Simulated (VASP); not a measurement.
Runs of VASP 6.6.1 on Sm3H. The structure is that of space group Pm-3n (No. 223), or close to it. The cells are those of the table. The cell was generated, and may not be a known phase.

```tsv
task	level	cell	k mesh	gap on the mesh (eV)	pressure (GPa)
single point	PBE	a = 6.070 Å, 8 atoms	6 × 6 × 6	none	0.3
single point	RPBE	a = 6.070 Å, 8 atoms	6 × 6 × 6	none	(a)
single point	PBE	a = 6.079 Å, 8 atoms	4 × 4 × 4	none	0.3
single point	PBE	a = 5.822 Å, 8 atoms	4 × 4 × 4	none	5.2
relaxation of cell and atoms	PBE	relaxed from a = 5.822 Å, 8 atoms	4 × 4 × 4	none	-0.1
```

Alike in all rows: potentials or basis VASP PAW PBE potentials, release 64 (Sm_3, H), 4f in core; no spin polarisation; smearing gaussian 0.1 eV.

Q: Fill in the values left out.

A: (a) 1.8.

Caveats: spin-orbit coupling is left out, which moves the levels of the heavy elements; the 4f electrons are frozen in the core, so they carry no moment and show no levels; the PAW data sets were made with another functional, which shifts forces and pressure a little (at least some runs); the cell stands under pressure (at least some runs).

A k mesh can miss the band edges, and the runs leave out spin-orbit coupling on Sm.

A gap of «none» marks levels without a gap at the run's occupations.

Wall time of the runs with 8 atoms in the input: PBE single point (3 runs), 51 s to 2.4 min each; RPBE single point, 2.2 min; PBE cell relaxation, 2.4 min. They ran on one MPI rank of Intel Xeon 6975P-C (Granite Rapids). Launch command: `mpirun -np 1 vasp_std > vasp.out`. Each time covers all that its run computed. The hosts were shared with other jobs, which can slow a run.
